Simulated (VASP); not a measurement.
# SiC (P1) in VASP: notebook, part 2 of 2

VASP 6.6.1. The steps go on from the part before.

### 3 Single point, PBE (atom 3 (C) moved by (-0.100, +0.100) A along [1 1 0] and z)

INCAR

```
SYSTEM = SiC
  ALGO = Normal
  EDIFF = 1E-7
  ENCUT = 520
  GGA = PE
  ISIF = 2
  ISMEAR = 0
  LASPH = .TRUE.
  LCHARG = .TRUE.
  LELF = .TRUE.
  LREAL = .FALSE.
  LVHAR = .TRUE.
  LWAVE = .FALSE.
  NBANDS = 16
  NELM = 100
  PREC = Accurate
  SIGMA = 0.05
```

KPOINTS

```
k-points
0
G
  12 12 6
  0 0 0
```

POSCAR

```
SiC
1.0
    3.0917664073      0.0000000000      0.0000000000
   -1.5458832036      2.6775482513      0.0000000000
    0.0000000000      0.0000000000      5.0740211774
Si C
2 2
Direct
    0.3333333333      0.6666666667      0.0045635313
    0.6666666667      0.3333333333      0.5045635313
    0.2972583223      0.6402579257      0.4001447034
    0.6666666667      0.3333333333      0.8804364687
```

Potentials or basis: VASP PAW PBE potentials, release 64 (Si, C).

The run is started by

```console
$ cat potpaw_PBE.64/Si/POTCAR potpaw_PBE.64/C/POTCAR > POTCAR
$ mpirun -np 1 vasp_std > vasp.out
```

OUTCAR:

```text
SYSTEM = SiC
   EDIFF = 1E-7
   ENCUT = 520
   GGA = PE
   ISIF = 2
   ISMEAR = 0
   LASPH = .TRUE.
   LREAL = .FALSE.
   NELM = 100
   PREC = Accurate

 ion  position               nearest neighbor table
   1  0.333  0.667  0.005-   4 1.89   4 1.89   4 1.89   3 2.01   2 3.10   2 3.10   2 3.10   2 3.10
                             2 3.10   2 3.10
   2  0.667  0.333  0.505-   3 1.77   3 1.89   4 1.91   3 1.93   1 3.10   1 3.10   1 3.10   1 3.10
                             1 3.10   1 3.10
   3  0.297  0.640  0.400-   2 1.77   2 1.89   2 1.93   1 2.01
   4  0.667  0.333  0.880-   1 1.89   1 1.89   1 1.89   2 1.91

  LATTYP: Found a hexagonal cell.
 ALAT       =     3.0917664073
 C/A-ratio  =     1.6411398886

  Lattice vectors:

 A1 = (   3.0917664073,   0.0000000000,   0.0000000000)
 A2 = (  -1.5458832036,   2.6775482513,   0.0000000000)
 A3 = (   0.0000000000,   0.0000000000,   5.0740211774)

Analysis of symmetry for initial positions (statically):
=====================================================================
 Subroutine PRICEL returns:
 Original cell was already a primitive cell.

 Routine SETGRP: Setting up the symmetry group for a
 hexagonal supercell.

 Subroutine GETGRP returns: Found  1 space group operations
 (whereof  1 operations were pure point group operations)
 out of a pool of 24 trial point group operations.

The static configuration has the point symmetry C_1 .

Analysis of symmetry for dynamics (positions and initial velocities):
=====================================================================
 Subroutine PRICEL returns:
 Original cell was already a primitive cell.

 Routine SETGRP: Setting up the symmetry group for a
 hexagonal supercell.

 Subroutine GETGRP returns: Found  1 space group operations
 (whereof  1 operations were pure point group operations)
 out of a pool of 24 trial point group operations.

The dynamic configuration has the point symmetry C_1 .

 Subroutine INISYM returns: Found  1 space group operations
 (whereof  1 operations are pure point group operations),
 and found     1 'primitive' translations

----------------------------------------------------------------------------------------

                                     Primitive cell

  volume of cell :      42.0045

  direct lattice vectors                    reciprocal lattice vectors
     3.091766407  0.000000000  0.000000000     0.323439700  0.186737998  0.000000000
    -1.545883204  2.677548251  0.000000000     0.000000000  0.373475996  0.000000000
     0.000000000  0.000000000  5.074021177     0.000000000  0.000000000  0.197082347

  length of vectors
     3.091766407  3.091766407  5.074021177     0.373475996  0.373475996  0.197082347

  position of ions in fractional coordinates (direct lattice)
     0.333333333  0.666666667  0.004563531
     0.666666667  0.333333333  0.504563531
     0.297258322  0.640257926  0.400144703
     0.666666667  0.333333333  0.880436469

  ion indices of the primitive-cell ions
   primitive index   ion index
                 1           1
                 2           2
                 3           3
                 4           4

[... 25 lines left out ...]

 Following reciprocal coordinates:
            Coordinates               Weight
  0.000000  0.000000  0.000000      1.000000
  0.083333 -0.000000  0.000000      2.000000
  0.000000  0.083333  0.000000      2.000000
 -0.083333  0.083333  0.000000      2.000000
  0.166667 -0.000000  0.000000      2.000000
  0.000000  0.166667  0.000000      2.000000
[... 16 lines left out ...]
  0.166667  0.083333  0.000000      2.000000
 -0.083333  0.250000  0.000000      2.000000
 [... further k-points ...]
   k-points           NKPTS =    436   k-points in BZ     NKDIM =    436   number of bands    NBANDS=     16
   number of dos      NEDOS =    301   number of ions     NIONS =      4
   total plane-waves  NPLWV =  23040
   dimension x,y,z NGX =    24 NGY =   24 NGZ =   40
   dimension x,y,z NGXF=    48 NGYF=   48 NGZF=   80
   ions per type =               2   2
   NGX,Y,Z   is equivalent  to a cutoff of  12.90, 12.90, 13.11 a.u.
   NGXF,Y,Z  is equivalent  to a cutoff of  25.81, 25.81, 26.21 a.u.
 SYSTEM =  SiC
   PREC   = accura    normal or accurate (medium, high low for compatibility)
   ISTART =      0    job   : 0-new  1-cont  2-samecut
   ICHARG =      2    charge: 1-file 2-atom 10-const
   ISPIN  =      1    spin polarized calculation?
   LNONCOLLINEAR =      F non collinear calculations
   LSORBIT =      F    spin-orbit coupling
   LASPH  =      T    aspherical Exc in radial PAW
   ENCUT  =  520.0 eV  38.22 Ry    6.18 a.u.   5.75  5.75  9.43*2*pi/ulx,y,z
   NELM   =    100;   NELMIN=  2; NELMDL= -5     # of ELM steps
   EDIFF  = 0.1E-06   stopping-criterion for ELM
   LREAL  =      F    real-space projection
   EDIFFG = 0.1E-05   stopping-criterion for IOM
   NSW    =      0    number of steps for IOM
   IBRION =     -1    ionic relax: 0-MD 1-quasi-New 2-CG
   NFREE  =      0    steps in history (QN), initial steepest desc. (CG)
   ISIF   =      2    stress and relaxation
   ISYM   =      2    0-nonsym 1-usesym 2-fastsym
   POTIM  = 0.5000    time-step for ionic-motion
   TEBEG  =    0.0;   TEEND  =   0.0 temperature during run
   PSTRESS=    0.0 pullay stress
   NELECT =      16.0000    total number of electrons
   NUPDOWN=      -1.0000    fix difference up-down
   EMIN   =  10.00;   EMAX   =-10.00  energy-range for DOS
   EFERMI =   0.00;   METHOD = LEGACY
   ISMEAR =     0;   SIGMA  =   0.05  broadening in eV -4-tet -1-fermi 0-gaus
   EFERMI_NEDOS =   21; number of points for ismear=-14 and -15
   IALGO  =     38    algorithm
   IMIX   =      4    mixing-type and parameters
     AMIX     =   0.40;   BMIX     =  1.00
     AMIX_MAG =   1.60;   BMIX_MAG =  1.00
  volume/ion in A,a.u.               =      10.50        70.87
  Fermi-wavevector in a.u.,A,eV,Ry     =   1.186723  2.242582 19.161245  1.408312
  Thomas-Fermi vector in A             =   2.322890
   LORBIT       =      0    0 simple, 1 ext, 2 COOP (PROOUT), +10 PAW based schemes
   GGA     = PE    functional components
   LHFCALC =     F    Hartree Fock is set to
   AEXX    =    0.0000 exact exchange contribution
   IVDW    =     0    specifies the selected vdW correction
   LEPSILON=     F    determine dielectric tensor
   LRPA    =     F    only Hartree local field effects (RPA)
 non-spin polarized calculation
 Gauss-broadening in eV      SIGMA  =   0.05
  energy-cutoff  :      520.00
  volume of cell :       42.00
 maximum number of plane-waves:      1170
   NGX = 11   NGY = 11   NGZ = 19

 number of electron      16.0000001 magnetization

 Free energy of the ion-electron system (eV)
  ---------------------------------------------------
  ext. energy  EPLUGINS =         0.00000000
  ---------------------------------------------------
  free energy    TOTEN  =       -29.88358137 eV

  energy without entropy =      -29.88358137  energy(sigma->0) =      -29.88358137

 E-fermi :   8.5507     XC(G=0): -11.2819

 val. band max:        8.2829732381   @ k =   0.0000   0.0000   0.0000
 cond. band min:      10.5682276890   @ k =   0.3333   0.3333   0.0000
 fundamental gap:      2.2852544509
 Fermi energy:         8.5507184866

 k-point     1 :       0.0000    0.0000    0.0000
  band No.  band energies     occupation
      1      -7.3784      2.00000
      2      -3.9269      2.00000
      3      -0.3625      2.00000
      4       6.3570      2.00000
      5       6.9120      2.00000
      6       7.8788      2.00000
[... 433 lines left out ...]
      3       0.3657      2.00000
      4       3.7991      2.00000
      5       4.9377      2.00000
      6       6.0102      2.00000
[... 8 lines left out ...]
     15      17.8518      0.00000
     16      18.7284      0.00000

 [... further k-points ...]

------------------------ aborting loop because EDIFF is reached ----------------------------------------

  FORCE on cell =-STRESS in cart. coord.  units (eV):
  Direction    XX          YY          ZZ          XY          YZ          ZX
  --------------------------------------------------------------------------------------
  -------------------------------------------------------------------------------------
  Total        1.6749827     -0.0478640     -0.4565124      0.9627202     -0.3767676     -0.5301531
  in kB       63.8887876     -1.8256762    -17.4127308     36.7209909    -14.3710292    -20.2216063
  external PRESSURE =      14.8834602 kB  Pullay stress =       0.0000000 kB

 VOLUME and BASIS-vectors are now :
 -----------------------------------------------------------------------------
  energy-cutoff  :      520.00
  volume of cell :       42.00
      direct lattice vectors                 reciprocal lattice vectors
     3.091766407  0.000000000  0.000000000     0.323439700  0.186737998  0.000000000
    -1.545883204  2.677548251  0.000000000     0.000000000  0.373475996  0.000000000
     0.000000000  0.000000000  5.074021177     0.000000000  0.000000000  0.197082347

 POSITION                                       TOTAL-FORCE (eV/Angst)
 -----------------------------------------------------------------------------------
     -0.00000      1.78503      0.02316        -0.170215     -0.166428      0.576305
      1.54588      0.89252      2.56017        -1.759276     -1.432732      1.028439
     -0.07071      1.71432      2.03034         1.942272      1.607001     -2.200990
      1.54588      0.89252      4.46735        -0.012781     -0.007841      0.596246
 -----------------------------------------------------------------------------------
    total drift:                                0.000019     -0.000003     -0.000103

  FREE ENERGIE OF THE ION-ELECTRON SYSTEM (eV)
  ---------------------------------------------------
  free  energy   TOTEN  =       -29.8835813667 eV

  energy  without entropy=      -29.8835813667  energy(sigma->0) =      -29.88358137
```

stdout:

```text
POSCAR found type information on POSCAR SiC
 POSCAR found :  2 types and       4 ions
 scaLAPACK will be used
 LDA part: xc-table for (Slater+PW92), standard interpolation
 POSCAR, INCAR and KPOINTS ok, starting setup
 FFT: planning ... GRIDC
 FFT: planning ... GRID_SOFT
 FFT: planning ... GRID
 WAVECAR not read
 entering main loop
```

It took 2.9 min on 1 thread of Intel Xeon Platinum 8488C (Sapphire Rapids), shared host; peak memory 0.34 GiB.

What came out:

* Free energy: -29.8836 eV
* Pressure: 1.5 GPa
* Largest force: 3.347 eV/Å
* Band gap on the k mesh: 2.29 eV (least direct gap 3.95 eV)

Forces on the atoms (eV/Å):
```
Si  -0.170 -0.166  0.576
Si  -1.759 -1.433  1.028
C    1.942  1.607 -2.201
C   -0.013 -0.008  0.596
```

Caveat: the cell differs from its parent crystal (atom 3 (C) moved by (-0.100, +0.100) A along [1 1 0] and z); the stress differs along the axes, from -2 to 6 GPa; forces of over 1 eV/Å act on the atoms, so gaps and moduli don't describe the material at rest.

### 4 Single point, PBE (atom 3 (C) moved by (+0.100, -0.100) A along [1 1 0] and z)

INCAR

```
PREC = Accurate ; ENCUT = 520
EDIFF = 1E-7 ; ISMEAR = 0
SIGMA = 0.05 ; LREAL = F
LASPH = T ; NELM = 60
ALGO = Normal ; ISIF = 2
LWAVE = F ; LCHARG = T
GGA = PE ; LELF = T
LVHAR = T ; NBANDS = 16
```

KPOINTS

```
Automatic mesh
0
Gamma
  12 12 6
```

POSCAR, as its differences from that of step 3:

```diff
@@ -10,3 +10,3 @@
     0.6666666667      0.3333333333      0.5045635313
-    0.2972583223      0.6402579257      0.4001447034
+    0.3694083443      0.6930754076      0.3607282340
     0.6666666667      0.3333333333      0.8804364687
```

The run is started by

```console
$ cat potpaw_PBE.64/Si/POTCAR potpaw_PBE.64/C/POTCAR > POTCAR
$ mpirun -np 1 vasp_std > vasp.out
```

Run time: 2.4 min. Hardware: 1 thread of Intel Xeon Platinum 8488C (Sapphire Rapids), shared host; peak memory 0.35 GiB.

It converged, with:

```
Free energy            : -29.9123 eV
Pressure               : 1.2 GPa
Largest force          : 2.860 eV/Å
Band gap on the k mesh : 1.75 eV (least direct gap 3.74 eV)
```

Forces on the atoms (eV/Å):
```
Si   0.108  0.110 -1.140
Si   0.731  0.942 -0.789
C   -0.830 -1.048  2.529
C   -0.009 -0.004 -0.600
```

Stress tensor (GPa, compression positive):
```
-2.56 -1.42  1.11
-1.42  0.83  1.58
 1.11  1.58  5.19
```

Levels at points of the mesh, in eV from the valence-band top:
```tsv
k point	band 5	band 6	band 7	band 8	band 9	band 10	band 11	band 12
(0.00, 0.00, 0.00)	-1.39	-0.74	-0.27	0.00	4.40	5.64	6.27	6.29
(0.50, 0.00, 0.00)	-5.94	-3.63	-3.50	-1.45	2.45	3.37	6.25	6.50
(0.00, 0.50, 0.00)	-5.75	-3.92	-3.47	-1.24	2.49	3.98	6.39	6.57
(0.50, 0.50, 0.00)	-5.82	-3.82	-3.48	-1.30	2.48	3.81	6.30	6.56
(0.00, 0.00, 0.50)	-1.18	-1.07	-0.99	-0.42	5.38	5.54	6.64	6.91
(0.50, 0.00, 0.50)	-3.00	-2.85	-2.68	-2.60	2.89	3.02	4.88	4.99
(0.00, 0.50, 0.50)	-2.90	-2.78	-2.60	-2.26	2.80	2.84	4.75	5.18
(0.50, 0.50, 0.50)	-2.98	-2.80	-2.62	-2.27	2.82	2.87	4.79	5.11
```

Caveat: the cell differs from its parent crystal (atom 3 (C) moved by (+0.100, -0.100) A along [1 1 0] and z); the stress differs along the axes, from -3 to 5 GPa; forces of over 1 eV/Å act on the atoms, so gaps and moduli don't describe the material at rest. A k mesh can miss the band edges.

### 5 The runs side by side

| cell | gap on the mesh (eV) | pressure (GPa) | largest force (eV/Å) |
| --- | --- | --- | --- |
| as given, atomic positions A | 1.77 | 1.2 | 3.00 |
| as given, atomic positions B | 2.29 | 1.5 | 3.35 |
| as given, atomic positions C | 1.75 | 1.2 | 2.86 |

Alike in all rows: task single point; level PBE; potentials or basis VASP PAW PBE potentials, release 64 (Si, C); no spin polarisation; k mesh 12 × 12 × 6; cutoff (eV) 520; smearing gaussian 0.05 eV.

Caveats: forces of over 1 eV/Å act on the atoms, so gaps and moduli don't describe the material at rest; the stress differs along the axes, from -2 to 5 GPa (at least some runs); the stress differs along the axes, from -2 to 6 GPa (at least some runs); the stress differs along the axes, from -3 to 5 GPa (at least some runs).

Total energies depend on the potentials used, so only differences within one code and one set of settings carry meaning.
